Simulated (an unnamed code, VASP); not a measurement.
# Two plane-wave programs on KF

Contents of INCAR:

```
  PREC = Accurate
  ENCUT = 520
  EDIFF = 1E-6
  ISMEAR = 0
  SIGMA = 0.05
  LREAL = F
  LASPH = T
  NELM = 100
  ALGO = Normal
  ISIF = 2
  LWAVE = F
  LCHARG = F
  GGA = PE
  NBANDS = 15
```

Contents of KPOINTS:

```
regular mesh
0
Gamma
  8 8 8
```

Contents of POSCAR:

```
KF
1.0
    0.0000000000      2.7105354767      3.1171157982
    2.8528385892      0.0000000000      3.1171157982
    2.8528385892      2.7105354767      0.0000000000
K F
1 1
Direct
    0.0000000000      0.0000000000      0.0000000000
    0.5000000000      0.5000000000      0.5000000000
```

Input for the unnamed code:

```yaml
crystal:
  lattice:
    - [0.0, 2.7105354767, 3.1171157982]
    - [2.8528385892, 0.0, 3.1171157982]
    - [2.8528385892, 2.7105354767, 0.0]
  atoms:
    - { symbol: K, position: [0.0, 0.0, 0.0] }
    - { symbol: F, position: [0.5, 0.5, 0.5] }
basis:
  ecutwfc: 520.0
kpoints:
  mp_grid: { grid: [8, 8, 8] }
hamiltonian:
  xc: pbe
scf:
  occupations: { method: gaussian, width: 0.05 }
output:
  forces: true
  stress: true
  eigenvalues: true
```

Change from the starting cell: normal strain along x +0.0525, normal strain along z +0.1500.

Alike in both runs: task single point; functional PBE; k mesh 8 × 8 × 8; occupations gaussian, width 0.05 eV; no spin polarisation.

|  | VASP | unnamed code |
| --- | --- | --- |
| version | VASP 6.6.1 | unnamed code |
| potentials or method | VASP PAW PBE potentials, release 64 (K_sv, F) | scalar-relativistic, plane waves, PAW |
| plane-wave cutoff (eV) | 520 | 520 |
| valence electrons in the cell | 16 | 16 |

The unnamed code gave:

* gap on the k mesh at the Fermi level (eV): 5.05
* least direct gap on the mesh (eV): 5.05
* pressure (GPa): -2.9
* traceless stress, the component that is largest in VASP (GPa): 0.79

Problem. What did VASP give for the same quantities?

Solution. gap on the k mesh at the Fermi level (eV): 5.04; least direct gap on the mesh (eV): 5.04; pressure (GPa): -3.0; traceless stress, the component that is largest in VASP (GPa): 0.85.

How long it took:

|  | unnamed code | VASP |
| --- | --- | --- |
| wall time | 2 s | not given |
| run on | 1 thread | 1 core |
| processor | Intel Xeon 6975P-C (Granite Rapids) | Intel Xeon Platinum 8259CL (Skylake/Cascade Lake) |
| launch command | `dft run input.yaml --threads 1 --pin off --max-ram 2048MiB --backend cpu --events-out ev --progress --plain --runs-dir out` | `mpirun -np 1 vasp_std > vasp.out` |

Each run was timed once on a shared host, so it is rough. A time includes anything else that the run computed. The unnamed code was a development build.
